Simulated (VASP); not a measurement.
# Ga2SnO (Immm) in VASP: single point with PBE

Aim: the single point of Ga2SnO with PBE.

Everything below comes from runs of VASP 6.6.1. Logs are shortened: lines on timing, memory, paths and dates and some standing lists are left out, and cuts for length are marked.

**1. The cell of the first run**

Symmetry: Immm, No. 71, orthorhombic system. Conventional cell: a = 3.292 Å, b = 5.061 Å, c = 8.950 Å, α = 90.00°, β = 90.00°, γ = 90.00°. Ga (site symmetry mm2) has 2 O at 2.29 Å and 1 Sn at 2.89 Å within 3.0 Å. Within 3.5 Å of Sn (site symmetry mmm) lie 2 O at 2.53 Å and 10 Ga at 2.89 to 3.41 Å and 2 Sn at 3.29 Å. O (site symmetry mmm) has 4 Ga at 2.29 Å and 2 Sn at 2.53 Å within 3.0 Å.

The cell was generated, and may not be a known phase.

**2. Single point, PBE**

File INCAR:

```
SYSTEM = Ga2SnO
PREC     = Accurate       ! precision mode
ENCUT    = 600            ! plane-wave cutoff, eV
EDIFF    = 1E-6           ! SCF threshold, eV
ISMEAR   = 0              ! smearing method
SIGMA    = 0.15           ! smearing width, eV
LREAL    = .FALSE.        ! projectors in reciprocal space
LASPH    = .TRUE.         ! aspherical terms in the spheres
NELM     = 120            ! most SCF steps
ALGO     = Normal         ! electronic algorithm
ISIF     = 2              ! what is computed and relaxed
LWAVE    = .FALSE.        ! write WAVECAR
LCHARG   = .FALSE.        ! write CHGCAR
GGA      = PE             ! functional
NBANDS   = 31             ! bands
GGA_COMPAT= .FALSE.
```

File KPOINTS:

```
Automatic mesh
0
G
  4 4 4
  0 0 0
```

File POSCAR:

```
Ga2SnO
1.0
   -2.5303906505      1.6458244743      4.4748066419
    2.5303906505     -1.6458244743      4.4748066419
    2.5303906505      1.6458244743     -4.4748066419
Ga Sn O
2 1 1
Direct
    0.8228038599      0.3228038599      0.5000000000
    0.1771961401      0.6771961401      0.5000000000
    0.5000000000      0.0000000000      0.5000000000
    0.5000000000      0.5000000000      0.0000000000
```

Potentials or basis: VASP PAW PBE potentials, release 64 (Ga_d, Sn_d, O).

Run with:

```bash
cat potpaw_PBE.64/Ga_d/POTCAR potpaw_PBE.64/Sn_d/POTCAR potpaw_PBE.64/O/POTCAR > POTCAR
mpirun -np 1 vasp_std > vasp.out
```

OUTCAR:

```text
SYSTEM = Ga2SnO
   PREC = Accurate
   ENCUT = 600
   EDIFF = 1E-6
   ISMEAR = 0
   LREAL = .FALSE.
   LASPH = .TRUE.
   NELM = 120
   ISIF = 2
   GGA = PE

 ion  position               nearest neighbor table
   1  0.823  0.323  0.500-   4 2.29   4 2.29   3 2.89
   2  0.177  0.677  0.500-   4 2.29   4 2.29   3 2.89
   3  0.500  0.000  0.500-   4 2.53   4 2.53   1 2.89   2 2.89
   4  0.500  0.500  0.000-   2 2.29   1 2.29   2 2.29   1 2.29   3 2.53   3 2.53

  LATTYP: Found a body centered orthorhombic cell.
 ALAT       =     3.2916489486
 B/A-ratio  =     1.5374608228
 C/A-ratio  =     2.7188844933

  Lattice vectors:

 A1 = (   2.5303906505,  -1.6458244743,  -4.4748066419)
 A2 = (  -2.5303906505,   1.6458244743,  -4.4748066419)
 A3 = (   2.5303906505,   1.6458244743,   4.4748066419)

Analysis of symmetry for initial positions (statically):
=====================================================================
 Subroutine PRICEL returns:
 Original cell was already a primitive cell.

 Routine SETGRP: Setting up the symmetry group for a
 body centered orthorhombic supercell.

 Subroutine GETGRP returns: Found  8 space group operations
 (whereof  8 operations were pure point group operations)
 out of a pool of  8 trial point group operations.

The static configuration has the point symmetry D_2h.

Analysis of symmetry for dynamics (positions and initial velocities):
=====================================================================
 Subroutine PRICEL returns:
 Original cell was already a primitive cell.

 Routine SETGRP: Setting up the symmetry group for a
 body centered orthorhombic supercell.

 Subroutine GETGRP returns: Found  8 space group operations
 (whereof  8 operations were pure point group operations)
 out of a pool of  8 trial point group operations.

The dynamic configuration has the point symmetry D_2h.

 Subroutine INISYM returns: Found  8 space group operations
 (whereof  8 operations are pure point group operations),
 and found     1 'primitive' translations

----------------------------------------------------------------------------------------

                                     Primitive cell

  volume of cell :      74.5427

  direct lattice vectors                    reciprocal lattice vectors
    -2.530390650  1.645824474  4.474806642     0.000000000  0.303799104  0.111736672
     2.530390650 -1.645824474  4.474806642     0.197597948  0.000000000  0.111736672
     2.530390650  1.645824474 -4.474806642     0.197597948  0.303799104  0.000000000

  length of vectors
     5.397731887  5.397731887  5.397731887     0.323695813  0.227002275  0.362407015

  position of ions in fractional coordinates (direct lattice)
     0.822803860  0.322803860  0.500000000
     0.177196140  0.677196140  0.500000000
     0.500000000  0.000000000  0.500000000
     0.500000000  0.500000000  0.000000000

  ion indices of the primitive-cell ions
   primitive index   ion index
                 1           1
                 2           2
                 3           3
                 4           4

----------------------------------------------------------------------------------------

 KPOINTS: Automatic mesh

Automatic generation of k-mesh.
 Grid dimensions read from file:
 generate k-points for:    4    4    4

 Generating k-lattice:

  Cartesian coordinates                     Fractional coordinates (reciprocal lattice)
     0.000000000  0.075949776  0.027934168     0.250000000 -0.000000000  0.000000000
     0.049399487  0.000000000  0.027934168     0.000000000  0.250000000  0.000000000
     0.049399487  0.075949776  0.000000000     0.000000000 -0.000000000  0.250000000

  Length of vectors
     0.080923953  0.056750569  0.090601754

  Shift w.r.t. Gamma in fractional coordinates (k-lattice)
     0.000000000  0.000000000  0.000000000

 Subroutine IBZKPT returns following result:
 ===========================================

 Found     18 irreducible k-points:

 Following reciprocal coordinates:
            Coordinates               Weight
  0.000000  0.000000  0.000000      1.000000
  0.250000  0.000000 -0.000000      4.000000
  0.500000  0.000000 -0.000000      2.000000
  0.000000  0.250000 -0.000000      4.000000
  0.250000  0.250000 -0.000000      8.000000
  0.500000  0.250000 -0.000000      8.000000
[... 10 lines left out ...]
 -0.250000 -0.250000  0.250000      2.000000
  0.500000  0.500000  0.500000      1.000000
   k-points           NKPTS =     18   k-points in BZ     NKDIM =     18   number of bands    NBANDS=     31
   number of dos      NEDOS =    301   number of ions     NIONS =      4
   total plane-waves  NPLWV = 110592
   dimension x,y,z NGX =    48 NGY =   48 NGZ =   48
   dimension x,y,z NGXF=    96 NGYF=   96 NGZF=   96
   ions per type =               2   1   1
   NGX,Y,Z   is equivalent  to a cutoff of  14.78, 14.78, 14.78 a.u.
   NGXF,Y,Z  is equivalent  to a cutoff of  29.57, 29.57, 29.57 a.u.
 SYSTEM =  Ga2SnO
   PREC   = accura    normal or accurate (medium, high low for compatibility)
   ISTART =      0    job   : 0-new  1-cont  2-samecut
   ICHARG =      2    charge: 1-file 2-atom 10-const
   ISPIN  =      1    spin polarized calculation?
   LNONCOLLINEAR =      F non collinear calculations
   LSORBIT =      F    spin-orbit coupling
   LASPH  =      T    aspherical Exc in radial PAW
   ENCUT  =  600.0 eV  44.10 Ry    6.64 a.u.  10.78 10.78 10.78*2*pi/ulx,y,z
   NELM   =    120;   NELMIN=  2; NELMDL= -5     # of ELM steps
   EDIFF  = 0.1E-05   stopping-criterion for ELM
   LREAL  =      F    real-space projection
   EDIFFG = 0.1E-04   stopping-criterion for IOM
   NSW    =      0    number of steps for IOM
   IBRION =     -1    ionic relax: 0-MD 1-quasi-New 2-CG
   NFREE  =      0    steps in history (QN), initial steepest desc. (CG)
   ISIF   =      2    stress and relaxation
   ISYM   =      2    0-nonsym 1-usesym 2-fastsym
   POTIM  = 0.5000    time-step for ionic-motion
   TEBEG  =    0.0;   TEEND  =   0.0 temperature during run
   PSTRESS=    0.0 pullay stress
   NELECT =      46.0000    total number of electrons
   NUPDOWN=      -1.0000    fix difference up-down
   EMIN   =  10.00;   EMAX   =-10.00  energy-range for DOS
   EFERMI =   0.00;   METHOD = LEGACY
   ISMEAR =     0;   SIGMA  =   0.15  broadening in eV -4-tet -1-fermi 0-gaus
   EFERMI_NEDOS =   21; number of points for ismear=-14 and -15
   IALGO  =     38    algorithm
   IMIX   =      4    mixing-type and parameters
     AMIX     =   0.40;   BMIX     =  1.00
     AMIX_MAG =   1.60;   BMIX_MAG =  1.00
  volume/ion in A,a.u.               =      18.64       125.76
  Fermi-wavevector in a.u.,A,eV,Ry     =   1.393774  2.633851 26.430754  1.942606
  Thomas-Fermi vector in A             =   2.517387
   LORBIT       =      0    0 simple, 1 ext, 2 COOP (PROOUT), +10 PAW based schemes
   GGA     = PE    functional components
   LHFCALC =     F    Hartree Fock is set to
   AEXX    =    0.0000 exact exchange contribution
   IVDW    =     0    specifies the selected vdW correction
   LEPSILON=     F    determine dielectric tensor
   LRPA    =     F    only Hartree local field effects (RPA)
 non-spin polarized calculation
 Gauss-broadening in eV      SIGMA  =   0.15
  energy-cutoff  :      600.00
  volume of cell :       74.54
 maximum number of plane-waves:      2510
 NGX is ok and might be reduce to    48

 number of electron      46.0000002 magnetization

 Free energy of the ion-electron system (eV)
  ---------------------------------------------------
  ext. energy  EPLUGINS =         0.00000000
  ---------------------------------------------------
  free energy    TOTEN  =       -15.81433847 eV

  energy without entropy =      -15.79233285  energy(sigma->0) =      -15.80333566

 E-fermi :   6.2180     XC(G=0): -10.6507

 val. band max:        6.0766266310   @ k =   0.5000  -0.2500   0.2500
 cond. band min:       6.2452090409   @ k =   0.5000   0.2500  -0.0000
 fundamental gap:      0.1685824099
 Fermi energy:         6.2179704923

 k-point     1 :       0.0000    0.0000    0.0000
  band No.  band energies     occupation
      1     -15.5739      2.00000
      2     -15.5166      2.00000
      3     -15.4943      2.00000
      4     -15.4276      2.00000
      5     -15.3996      2.00000
      6     -12.7533      2.00000
[... 23 lines left out ...]
     30      14.8126      0.00000
     31      15.9499      0.00000

 k-point     2 :       0.2500    0.0000   -0.0000
  band No.  band energies     occupation
      1     -15.5543      2.00000
      2     -15.4906      2.00000
      3     -15.4584      2.00000
      4     -15.4449      2.00000
      5     -15.4300      2.00000
      6     -12.6182      2.00000
[... 23 lines left out ...]
     30      12.6201      0.00000
     31      15.8329      0.00000

 k-point     3 :       0.5000    0.0000   -0.0000
  band No.  band energies     occupation
      1     -15.5458      2.00000
      2     -15.4889      2.00000
      3     -15.4868      2.00000
      4     -15.4602      2.00000
      5     -15.3616      2.00000
      6     -12.4819      2.00000
[... 23 lines left out ...]
     30      11.7766      0.00000
     31      12.5449      0.00000

 k-point     4 :       0.0000    0.2500   -0.0000
  band No.  band energies     occupation
      1     -15.5460      2.00000
      2     -15.5149      2.00000
      3     -15.4948      2.00000
      4     -15.4281      2.00000
      5     -15.3996      2.00000
      6     -12.7790      2.00000
[... 23 lines left out ...]
     30      14.3014      0.00000
     31      14.8761      0.00000

 k-point     5 :       0.2500    0.2500   -0.0000
  band No.  band energies     occupation
      1     -15.5283      2.00000
      2     -15.4909      2.00000
      3     -15.4592      2.00000
      4     -15.4418      2.00000
      5     -15.4299      2.00000
      6     -12.6481      2.00000
[... 23 lines left out ...]
     30      13.1528      0.00000
     31      13.3660      0.00000
[... 338 lines left out ...]
     30      12.6453      0.00000
     31      14.7281      0.00000

 k-point    16 :       0.5000   -0.2500    0.2500
  band No.  band energies     occupation
      1     -15.5569      2.00000
      2     -15.4898      2.00000
      3     -15.4583      2.00000
      4     -15.4440      2.00000
      5     -15.4299      2.00000
      6     -12.6002      2.00000
[... 23 lines left out ...]
     30      12.4762      0.00000
     31      13.5415      0.00000

 k-point    17 :      -0.2500   -0.2500    0.2500
  band No.  band energies     occupation
      1     -15.5756      2.00000
      2     -15.5169      2.00000
      3     -15.4936      2.00000
      4     -15.4276      2.00000
      5     -15.3995      2.00000
      6     -12.7327      2.00000
[... 23 lines left out ...]
     30      14.1343      0.00000
     31      14.8186      0.00000

 k-point    18 :       0.5000    0.5000    0.5000
  band No.  band energies     occupation
      1     -15.5773      2.00000
      2     -15.5172      2.00000
      3     -15.4928      2.00000
      4     -15.4275      2.00000
      5     -15.3994      2.00000
      6     -12.7117      2.00000
[... 23 lines left out ...]
     30      13.8409      0.00000
     31      14.5679      0.00000

------------------------ aborting loop because EDIFF is reached ----------------------------------------

  FORCE on cell =-STRESS in cart. coord.  units (eV):
  Direction    XX          YY          ZZ          XY          YZ          ZX
  --------------------------------------------------------------------------------------
  -------------------------------------------------------------------------------------
  Total        0.1576325     -0.1278260      0.1579974      0.0000000      0.0000000      0.0000000
  in kB        3.3880602     -2.7474169      3.3959013      0.0000000      0.0000000      0.0000000
  external PRESSURE =       1.3455149 kB  Pullay stress =       0.0000000 kB

 VOLUME and BASIS-vectors are now :
 -----------------------------------------------------------------------------
  energy-cutoff  :      600.00
  volume of cell :       74.54
      direct lattice vectors                 reciprocal lattice vectors
    -2.530390650  1.645824474  4.474806642     0.000000000  0.303799104  0.111736672
     2.530390650 -1.645824474  4.474806642     0.197597948  0.000000000  0.111736672
     2.530390650  1.645824474 -4.474806642     0.197597948  0.303799104  0.000000000

 POSITION                                       TOTAL-FORCE (eV/Angst)
 -----------------------------------------------------------------------------------
     -0.00000      1.64582      2.88897        -0.000000      0.000000      0.029675
      2.53039     -0.00000      1.58584         0.000000      0.000000     -0.029675
      0.00000      1.64582      0.00000        -0.000000     -0.000000      0.000000
      0.00000      0.00000      4.47481        -0.000000     -0.000000     -0.000000
 -----------------------------------------------------------------------------------
    total drift:                                0.000000      0.000000     -0.000000

  FREE ENERGIE OF THE ION-ELECTRON SYSTEM (eV)
  ---------------------------------------------------
  free  energy   TOTEN  =       -15.8143384736 eV

  energy  without entropy=      -15.7923328466  energy(sigma->0) =      -15.80333566
```

Wall time 82 s (1 thread of Intel Xeon (Emerald Rapids), shared host); peak memory 0.35 GiB.

Results:

| Quantity | Value |
| --- | --- |
| Free energy | -15.8143 eV |
| Pressure | 0.1 GPa |
| Largest force | 0.030 eV/Å |
| Band gap on the k mesh | zero (bands 23 and 24 overlap by 1.96 eV) |

Forces on the atoms (eV/Å):
```
Ga   0.000  0.000  0.030
Ga   0.000  0.000 -0.030
Sn   0.000  0.000  0.000
O    0.000  0.000  0.000
```

Stress tensor (GPa, compression positive):
```
 0.34  0.00  0.00
 0.00 -0.27  0.00
 0.00  0.00  0.34
```

Caveat: the k points lie up to 0.51 Å⁻¹ apart, too coarse for converged energies and pressures of a metal; spin-orbit coupling is left out, which moves the levels of the heavy elements.

The gap in the log of VASP goes by the Fermi energy; the results here count the filled bands.